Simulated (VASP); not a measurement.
# MgSe in VASP: notebook

The runs below take MgSe through single point, with PBE.

All numbers are computed with VASP 6.6.1; they aren't measurements. Logs are shortened: lines on timing, memory, paths and dates and some standing lists are left out, and cuts for length are marked.

## 1. The cell of the first run

Symmetry: Fm-3m, No. 225, cubic system. The conventional cell has a = 5.451 Å, b = 5.451 Å, c = 5.451 Å, α = 90.00°, β = 90.00°, γ = 90.00°. Within 3.6 Å of Mg (site symmetry m-3m) lie 6 Se at 2.73 Å. Se (site symmetry m-3m) has 6 Mg at 2.73 Å within 3.6 Å.

## 2. Single point, PBE

File INCAR:

```
PREC = Accurate ; ENCUT = 600
EDIFF = 1E-6 ; ISMEAR = -1
SIGMA = 0.02 ; LREAL = False
LASPH = True ; NELM = 120
ALGO = Normal ; ISIF = 2
LWAVE = False ; LCHARG = False
GGA = PE ; NBANDS = 11
GGA_COMPAT = False
```

File KPOINTS:

```
regular mesh
0
Gamma
  11 11 11
```

File POSCAR:

```
MgSe
1.0
    0.0000000000      2.7255000000      2.7255000000
    2.7255000000      0.0000000000      2.7255000000
    2.7255000000      2.7255000000      0.0000000000
Mg Se
1 1
Direct
    0.0000000000      0.0000000000      0.0000000000
    0.5000000000      0.5000000000      0.5000000000
```

Potentials or basis: VASP PAW PBE potentials, release 64 (Mg, Se).

Run with:

```
$ cat potpaw_PBE.64/Mg/POTCAR potpaw_PBE.64/Se/POTCAR > POTCAR
$ mpirun -np 1 vasp_std > vasp.out
```

OUTCAR:

```text
PREC = Accurate
   ENCUT = 600
   EDIFF = 1E-6
   ISMEAR = -1
   LREAL = False
   LASPH = True
   NELM = 120
   ISIF = 2
   GGA = PE

 ion  position               nearest neighbor table
   1  0.000  0.000  0.000-   2 2.73   2 2.73   2 2.73   2 2.73   2 2.73   2 2.73
   2  0.500  0.500  0.500-   1 2.73   1 2.73   1 2.73   1 2.73   1 2.73   1 2.73

  LATTYP: Found a face centered cubic cell.
 ALAT       =     5.4510000000

  Lattice vectors:

 A1 = (   0.0000000000,   2.7255000000,   2.7255000000)
 A2 = (   2.7255000000,   0.0000000000,   2.7255000000)
 A3 = (   2.7255000000,   2.7255000000,   0.0000000000)

Analysis of symmetry for initial positions (statically):
=====================================================================
 Subroutine PRICEL returns:
 Original cell was already a primitive cell.

 Routine SETGRP: Setting up the symmetry group for a
 face centered cubic supercell.

 Subroutine GETGRP returns: Found 48 space group operations
 (whereof 48 operations were pure point group operations)
 out of a pool of 48 trial point group operations.

The static configuration has the point symmetry O_h .

Analysis of symmetry for dynamics (positions and initial velocities):
=====================================================================
 Subroutine PRICEL returns:
 Original cell was already a primitive cell.

 Routine SETGRP: Setting up the symmetry group for a
 face centered cubic supercell.

 Subroutine GETGRP returns: Found 48 space group operations
 (whereof 48 operations were pure point group operations)
 out of a pool of 48 trial point group operations.

The dynamic configuration has the point symmetry O_h .

 Subroutine INISYM returns: Found 48 space group operations
 (whereof 48 operations are pure point group operations),
 and found     1 'primitive' translations

----------------------------------------------------------------------------------------

                                     Primitive cell

  volume of cell :      40.4919

  direct lattice vectors                    reciprocal lattice vectors
     0.000000000  2.725500000  2.725500000    -0.183452578  0.183452578  0.183452578
     2.725500000  0.000000000  2.725500000     0.183452578 -0.183452578  0.183452578
     2.725500000  2.725500000  0.000000000     0.183452578  0.183452578 -0.183452578

  length of vectors
     3.854439064  3.854439064  3.854439064     0.317749185  0.317749185  0.317749185

  position of ions in fractional coordinates (direct lattice)
     0.000000000  0.000000000  0.000000000
     0.500000000  0.500000000  0.500000000

  ion indices of the primitive-cell ions
   primitive index   ion index
                 1           1
                 2           2

----------------------------------------------------------------------------------------

 KPOINTS: regular mesh

Automatic generation of k-mesh.
 Grid dimensions read from file:
 generate k-points for:   11   11   11

 Generating k-lattice:

  Cartesian coordinates                     Fractional coordinates (reciprocal lattice)
    -0.016677507  0.016677507  0.016677507     0.090909091  0.000000000  0.000000000
     0.016677507 -0.016677507  0.016677507     0.000000000  0.090909091  0.000000000
     0.016677507  0.016677507 -0.016677507     0.000000000  0.000000000  0.090909091

  Length of vectors
     0.028886290  0.028886290  0.028886290

  Shift w.r.t. Gamma in fractional coordinates (k-lattice)
     0.000000000  0.000000000  0.000000000

 Subroutine IBZKPT returns following result:
 ===========================================

 Found     56 irreducible k-points:

 Following reciprocal coordinates:
            Coordinates               Weight
  0.000000  0.000000  0.000000      1.000000
  0.090909  0.000000  0.000000      8.000000
  0.181818  0.000000  0.000000      8.000000
  0.272727  0.000000  0.000000      8.000000
  0.363636  0.000000  0.000000      8.000000
  0.454545  0.000000  0.000000      8.000000
[... 16 lines left out ...]
 -0.272727  0.181818  0.000000     24.000000
 -0.181818  0.181818  0.000000     12.000000
 [... further k-points ...]
   k-points           NKPTS =     56   k-points in BZ     NKDIM =     56   number of bands    NBANDS=     11
   number of dos      NEDOS =    301   number of ions     NIONS =      2
   total plane-waves  NPLWV =  32768
   dimension x,y,z NGX =    32 NGY =   32 NGZ =   32
   dimension x,y,z NGXF=    64 NGYF=   64 NGZF=   64
   ions per type =               1   1
   NGX,Y,Z   is equivalent  to a cutoff of  13.80, 13.80, 13.80 a.u.
   NGXF,Y,Z  is equivalent  to a cutoff of  27.60, 27.60, 27.60 a.u.
 SYSTEM =  unknown system
   PREC   = accura    normal or accurate (medium, high low for compatibility)
   ISTART =      0    job   : 0-new  1-cont  2-samecut
   ICHARG =      2    charge: 1-file 2-atom 10-const
   ISPIN  =      1    spin polarized calculation?
   LNONCOLLINEAR =      F non collinear calculations
   LSORBIT =      F    spin-orbit coupling
   LASPH  =      T    aspherical Exc in radial PAW
   ENCUT  =  600.0 eV  44.10 Ry    6.64 a.u.   7.70  7.70  7.70*2*pi/ulx,y,z
   NELM   =    120;   NELMIN=  2; NELMDL= -5     # of ELM steps
   EDIFF  = 0.1E-05   stopping-criterion for ELM
   LREAL  =      F    real-space projection
   EDIFFG = 0.1E-04   stopping-criterion for IOM
   NSW    =      0    number of steps for IOM
   IBRION =     -1    ionic relax: 0-MD 1-quasi-New 2-CG
   NFREE  =      0    steps in history (QN), initial steepest desc. (CG)
   ISIF   =      2    stress and relaxation
   ISYM   =      2    0-nonsym 1-usesym 2-fastsym
   POTIM  = 0.5000    time-step for ionic-motion
   TEBEG  =    0.0;   TEEND  =   0.0 temperature during run
   PSTRESS=    0.0 pullay stress
   NELECT =       8.0000    total number of electrons
   NUPDOWN=      -1.0000    fix difference up-down
   EMIN   =  10.00;   EMAX   =-10.00  energy-range for DOS
   EFERMI =   0.00;   METHOD = LEGACY
   ISMEAR =    -1;   SIGMA  =   0.02  broadening in eV -4-tet -1-fermi 0-gaus
   EFERMI_NEDOS =   21; number of points for ismear=-14 and -15
   IALGO  =     38    algorithm
   IMIX   =      4    mixing-type and parameters
     AMIX     =   0.40;   BMIX     =  1.00
     AMIX_MAG =   1.60;   BMIX_MAG =  1.00
  volume/ion in A,a.u.               =      20.25       136.63
  Fermi-wavevector in a.u.,A,eV,Ry     =   0.953488  1.801831 12.369596  0.909140
  Thomas-Fermi vector in A             =   2.082148
   LORBIT       =      0    0 simple, 1 ext, 2 COOP (PROOUT), +10 PAW based schemes
   GGA     = PE    functional components
   LHFCALC =     F    Hartree Fock is set to
   AEXX    =    0.0000 exact exchange contribution
   IVDW    =     0    specifies the selected vdW correction
   LEPSILON=     F    determine dielectric tensor
   LRPA    =     F    only Hartree local field effects (RPA)
 non-spin polarized calculation
  energy-cutoff  :      600.00
  volume of cell :       40.49
 maximum number of plane-waves:      1365
   NGX = 15   NGY = 15   NGZ = 15

 number of electron       8.0000000 magnetization

 Free energy of the ion-electron system (eV)
  ---------------------------------------------------
  ext. energy  EPLUGINS =         0.00000000
  ---------------------------------------------------
  free energy    TOTEN  =        -7.48404309 eV

  energy without entropy =       -7.48404309  energy(sigma->0) =       -7.48404309

 E-fermi :   3.6481     XC(G=0):  -9.4898

 val. band max:        3.2278461676   @ k =   0.0000   0.0000   0.0000
 cond. band min:       5.1163260659   @ k =   0.4545   0.4545   0.0000
 fundamental gap:      1.8884798983
 Fermi energy:         3.6480526458

 k-point     1 :       0.0000    0.0000    0.0000
  band No.  band energies     occupation
      1      -9.7165      2.00000
      2       3.2278      2.00000
      3       3.2278      2.00000
      4       3.2278      2.00000
      5       5.8253      0.00000
      6      10.6397      0.00000
      7      10.6397      0.00000
      8      10.6397      0.00000
      9      13.1981      0.00000
     10      13.1981      0.00000
     11      14.2066      0.00000

 k-point     2 :       0.0909    0.0000    0.0000
  band No.  band energies     occupation
      1      -9.6454      2.00000
      2       2.4841      2.00000
      3       3.1722      2.00000
      4       3.1722      2.00000
      5       6.4501      0.00000
      6      10.4071      0.00000
      7      10.7924      0.00000
      8      10.7924      0.00000
      9      12.4569      0.00000
     10      12.4569      0.00000
     11      14.1956      0.00000

 k-point     3 :       0.1818    0.0000    0.0000
  band No.  band energies     occupation
      1      -9.4433      2.00000
      2       1.1759      2.00000
      3       3.0327      2.00000
      4       3.0327      2.00000
      5       7.2084      0.00000
      6      10.4259      0.00000
      7      10.7502      0.00000
      8      10.7502      0.00000
      9      12.1828      0.00000
     10      12.1828      0.00000
     11      13.6393      0.00000

 k-point     4 :       0.2727    0.0000    0.0000
  band No.  band energies     occupation
      1      -9.1482      2.00000
      2      -0.0856      2.00000
      3       2.8678      2.00000
      4       2.8678      2.00000
      5       7.3378      0.00000
      6      10.1425      0.00000
      7      10.1425      0.00000
      8      11.2537      0.00000
      9      13.1026      0.00000
     10      13.1026      0.00000
     11      13.1393      0.00000
[... 239 lines left out ...]
 k-point    22 :      -0.3636    0.1818    0.0000
  band No.  band energies     occupation
      1      -8.5412      2.00000
      2      -1.1836      2.00000
      3       1.1791      2.00000
      4       2.4795      2.00000
      5       7.8204      0.00000
      6       9.2165      0.00000
      7      10.1082      0.00000
      8      12.3762      0.00000
      9      14.3224      0.00000
     10      14.7967      0.00000
     11      15.6949      0.00000

 k-point    23 :      -0.2727    0.1818    0.0000
  band No.  band energies     occupation
      1      -8.7695      2.00000
      2      -0.6337      2.00000
      3       1.2945      2.00000
      4       2.7354      2.00000
      5       8.3367      0.00000
      6       9.3589      0.00000
      7      10.0913      0.00000
      8      11.0278      0.00000
      9      12.8794      0.00000
     10      15.2995      0.00000
     11      16.6547      0.00000

 k-point    24 :      -0.1818    0.1818    0.0000
  band No.  band energies     occupation
      1      -9.0528      2.00000
      2       0.0614      2.00000
      3       1.7351      2.00000
      4       2.9703      2.00000
      5       8.5310      0.00000
      6       9.7026      0.00000
      7      10.0985      0.00000
      8      10.2560      0.00000
      9      11.9273      0.00000
     10      15.3012      0.00000
     11      15.5137      0.00000

 [... further k-points ...]

------------------------ aborting loop because EDIFF is reached ----------------------------------------

  FORCE on cell =-STRESS in cart. coord.  units (eV):
  Direction    XX          YY          ZZ          XY          YZ          ZX
  --------------------------------------------------------------------------------------
  -------------------------------------------------------------------------------------
  Total        0.4810929      0.4810929      0.4810929     -0.0000000     -0.0000000      0.0000000
  in kB       19.0357933     19.0357933     19.0357933     -0.0000000     -0.0000000      0.0000000
  external PRESSURE =      19.0357933 kB  Pullay stress =       0.0000000 kB

 VOLUME and BASIS-vectors are now :
 -----------------------------------------------------------------------------
  energy-cutoff  :      600.00
  volume of cell :       40.49
      direct lattice vectors                 reciprocal lattice vectors
     0.000000000  2.725500000  2.725500000    -0.183452578  0.183452578  0.183452578
     2.725500000  0.000000000  2.725500000     0.183452578 -0.183452578  0.183452578
     2.725500000  2.725500000  0.000000000     0.183452578  0.183452578 -0.183452578

 POSITION                                       TOTAL-FORCE (eV/Angst)
 -----------------------------------------------------------------------------------
      0.00000      0.00000      0.00000         0.000000     -0.000000     -0.000000
      2.72550      2.72550      2.72550        -0.000000      0.000000      0.000000
 -----------------------------------------------------------------------------------
    total drift:                               -0.000000     -0.000000      0.000000

  FREE ENERGIE OF THE ION-ELECTRON SYSTEM (eV)
  ---------------------------------------------------
  free  energy   TOTEN  =        -7.4840430947 eV

  energy  without entropy=       -7.4840430947  energy(sigma->0) =       -7.48404309
```

It took 21 s on 1 thread of Intel Xeon Platinum 8488C (Sapphire Rapids), shared host; peak memory 0.18 GiB.

What came out:

| Property | Result |
| --- | --- |
| Free energy | -7.4840 eV |
| Pressure | 1.9 GPa |
| Band gap on the k mesh | 1.89 eV, indirect (least direct gap 2.60 eV) |

A k mesh can miss the band edges. A hybrid or GW would open this gap; PBE tends to underestimate it.

## 3. Single point, PBE (z stretched by -1.5 % at fixed volume)

File INCAR:

```
PREC = Accurate
ENCUT = 600
EDIFF = 1E-6
ISMEAR = -1
SIGMA = 0.02
LREAL = False
LASPH = True
NELM = 120
ALGO = Normal
ISIF = 2
LWAVE = False
LCHARG = True
GGA = PE
LELF = True
LVHAR = True
NBANDS = 11
GGA_COMPAT = False
```

File KPOINTS:

```
Automatic mesh
0
Gamma
  8 8 8
```

File POSCAR:

```
MgSe
1.0
    0.0000000000      2.7461741268      2.6846175000
    2.7461741268      0.0000000000      2.6846175000
    2.7461741268      2.7461741268      0.0000000000
Mg Se
1 1
Direct
    0.0000000000      0.0000000000      0.0000000000
    0.5000000000      0.5000000000      0.5000000000
```

Potentials or basis: VASP PAW PBE potentials, release 64 (Mg, Se).

Run with:

```
$ cat potpaw_PBE.64/Mg/POTCAR potpaw_PBE.64/Se/POTCAR > POTCAR
$ mpirun -np 1 vasp_std > vasp.out
```

It took 19 s on 1 thread of Intel Xeon Platinum 8488C (Sapphire Rapids), shared host; peak memory 0.19 GiB.

The run converged. Its results:

- Free energy: -7.4793 eV
- Pressure: 2.0 GPa
- Band gap on the k mesh: 1.70 eV, indirect (least direct gap 2.56 eV)

Stress tensor (GPa, compression positive):
```
1.24 0.00 0.00
0.00 1.24 0.00
0.00 0.00 3.46
```

Levels at points of the mesh, in eV from the valence-band top:
```
           k point  band 1  band 2  band 3  band 4  band 5  band 6  band 7  band 8  band 9
(0.00, 0.00, 0.00)  -12.98   -0.12    0.00    0.00    2.56    7.30    7.30    7.52    9.76
(0.50, 0.00, 0.00)  -11.86   -4.99   -0.66   -0.59    3.78    5.95    6.19    8.60   11.40
(0.50, 0.50, 0.00)  -11.49   -4.29   -1.89   -1.89    1.70    3.87   11.86   12.06   12.06
(0.50, 0.00, 0.50)  -11.57   -4.31   -1.89   -1.69    1.80    3.95   11.63   11.86   12.53
```

 A k mesh can miss the band edges.

## 4. Single point, PBE (xy shear strain of +1 %)

File INCAR:

```
SYSTEM = MgSe
  PREC = Accurate
  ENCUT = 600
  EDIFF = 1E-6
  ISMEAR = -1
  SIGMA = 0.02
  LREAL = .FALSE.
  LASPH = .TRUE.
  NELM = 120
  ALGO = Normal
  ISIF = 2
  LWAVE = .FALSE.
  LCHARG = .FALSE.
  GGA = PE
  NBANDS = 11
  GGA_COMPAT = .FALSE.
```

File KPOINTS:

```
regular mesh
0
G
  8 8 8
  0 0 0
```

File POSCAR:

```
MgSe
1.0
    0.0136275000      2.7255000000      2.7255000000
    2.7255000000      0.0136275000      2.7255000000
    2.7391275000      2.7391275000      0.0000000000
Mg Se
1 1
Direct
    0.0000000000      0.0000000000      0.0000000000
    0.5000000000      0.5000000000      0.5000000000
```

Run with:

```
$ cat potpaw_PBE.64/Mg/POTCAR potpaw_PBE.64/Se/POTCAR > POTCAR
$ mpirun -np 1 vasp_std > vasp.out
```

Wall time 25 s (1 thread of Intel Xeon Platinum 8488C (Sapphire Rapids), shared host); peak memory 0.21 GiB.

The run converged. Its results:

| Property | Result |
| --- | --- |
| Free energy | -7.4830 eV |
| Pressure | 1.9 GPa |
| Band gap on the k mesh | 1.75 eV, indirect (least direct gap 2.55 eV) |

Stress tensor (GPa, compression positive):
```
 1.91 -0.44  0.00
-0.44  1.91  0.00
 0.00  0.00  1.90
```

Levels at points of the mesh, in eV from the valence-band top:
```tsv
k point	band 1	band 2	band 3	band 4	band 5	band 6	band 7	band 8	band 9
(0.00, 0.00, 0.00)	-12.99	-0.10	-0.05	0.00	2.55	7.28	7.36	7.45	9.92
(0.50, 0.00, 0.00)	-11.86	-4.98	-0.67	-0.64	3.75	5.98	6.04	8.55	11.42
(0.50, 0.50, 0.00)	-11.55	-4.32	-1.90	-1.77	1.75	3.91	11.70	12.13	12.14
(0.00, 0.00, 0.50)	-11.88	-5.02	-0.63	-0.59	3.81	6.06	6.12	8.61	11.36
(0.50, 0.00, 0.50)	-11.55	-4.32	-1.84	-1.84	1.75	3.91	11.68	12.14	12.16
```

Caveat: the cell differs from its parent crystal (xy shear strain of +1 %). A k mesh can miss the band edges.

## 5. Overview

```csv
cell,k mesh,gap on the mesh (eV),pressure (GPa)
"a = 3.854 Å, angles 60.0°, 2 atoms",11 × 11 × 11,1.89,1.9
"a = 3.840, b = 3.840, c = 3.884 Å, angles 59.6, 59.6, 60.7°, 2 atoms",8 × 8 × 8,1.70,2.0
"a = 3.854, b = 3.854, c = 3.874 Å, angles 59.8, 59.8, 59.7°, 2 atoms",8 × 8 × 8,1.75,1.9
```

Alike in all rows: task single point; level PBE; potentials or basis VASP PAW PBE potentials, release 64 (Mg, Se); no spin polarisation; cutoff (eV) 600; smearing fermi-dirac 0.02 eV.

Total energies depend on the potentials used, so only differences within one code and one set of settings carry meaning.
